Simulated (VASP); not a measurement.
AlNi, 2 atoms in the cell. The structure is cubic, space group Pm-3m (No. 221). The conventional cell has a = 2.857 Å, b = 2.857 Å, c = 2.857 Å, α = 90.00°, β = 90.00°, γ = 90.00°. Ni (site symmetry m-3m) has 8 Al at 2.47 Å and 6 Ni at 2.86 Å within 3.3 Å. Al (site symmetry m-3m) has 8 Ni at 2.47 Å and 6 Al at 2.86 Å within 3.3 Å. 

* Program: VASP 6.6.1
* Task: single point
* Functional: r2SCAN
* Dispersion: rVV10
* Potentials or basis: VASP PAW PBE potentials, release 64 (Ni, Al)
* Cutoff: 660 eV
* k mesh: 14 × 14 × 14
* Occupations: gaussian, width 0.1 eV
* Spin: no spin polarisation
* Dipole correction: no
* Further INCAR settings: ALGO = Normal; EDIFF = 1e-06; NBANDS = 14

Potentials or basis: VASP PAW PBE potentials, release 64 (Ni, Al).

Command:

```console
$ cat potpaw_PBE.64/Ni/POTCAR potpaw_PBE.64/Al/POTCAR > POTCAR
$ cp INCAR.step1 INCAR
$ mpirun -np 1 vasp_std > vasp.out
$ cp INCAR.step2 INCAR
$ mpirun -np 1 vasp_std > vasp.out
```

Hardware: 1 thread of Intel Xeon 8481C, with other jobs on the host.

Task: Estimate the wall time of this run.

Result: Run time: 100 s on 1 thread of Intel Xeon 8481C (shared host), peak memory 0.26 GiB. Counts: k points 120.
